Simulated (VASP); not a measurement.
The system is BeS.

```
Be S
1.0
     0.03043    2.43431    2.43431
     2.43431    0.03043    2.43431
     2.46474    2.46474    0.00000
Be S
1 1
Direct
  0.00122 0.00122 0.99878
  0.24878 0.24878 0.25122
```

This cell differs from its parent crystal: shear xy strain +2.5%.

Program: VASP 6.6.1. Alike in all runs: task single point; potentials or basis VASP PAW PBE potentials, release 64 (Be, S); no spin polarisation; cell as given; cutoff (eV) 520. Hardware: 1 thread of Intel(R) Xeon(R) 6975P-C (Granite Rapids), on a shared host.

Order these runs on this cell by their wall time, lowest first.
A. level PBE; k mesh 6 × 6 × 6; smearing gaussian 0.01 eV
B. level r2SCAN; k mesh 10 × 10 × 10; smearing gaussian 0.01 eV
C. level PBE; k mesh 10 × 10 × 10; smearing fermi-dirac 0.02 eV

A (10 s), C (22 s), B (120 s).
